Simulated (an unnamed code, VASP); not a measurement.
# One calculation of In, two programs

```xyz
4
Lattice="2.6290 -4.4343 0.0000 2.6290 4.4343 0.0000 0.0000 0.0000 5.2202" Properties=species:S:1:pos:R:3 pbc="T T T"
In    2.6290    3.0337    0.4224
In    2.6290   -1.4006    2.1878
In    2.6290   -3.0337    4.7979
In    2.6290    1.4006    3.0325
```

Alike in both runs: functional PBE; k mesh 4 × 4 × 4; occupations gaussian, width 0.1 eV; no spin polarisation.

The unnamed code relaxed the structure, and its values are those at the end. VASP's run is a single point on that final structure, the one shown.

|  | VASP | unnamed code |
| --- | --- | --- |
| version | VASP 6.6.1 | unnamed code |
| potentials or method | VASP PAW PBE potentials, release 64 (In_d) | scalar-relativistic, plane waves, PAW |
| plane-wave cutoff (eV) | 520 | 420 |
| valence electrons in the cell | 52 | 52 |

```csv
,VASP,unnamed code,unnamed code less VASP
gap on the k mesh at the Fermi level (eV),none,none,-
pressure (GPa),0.0,0.0,+0.01
rms of the force components (eV/Å),0.004,0.004,+0.0006
```

A gap of «none» marks a metal or a gap that the smearing closes.
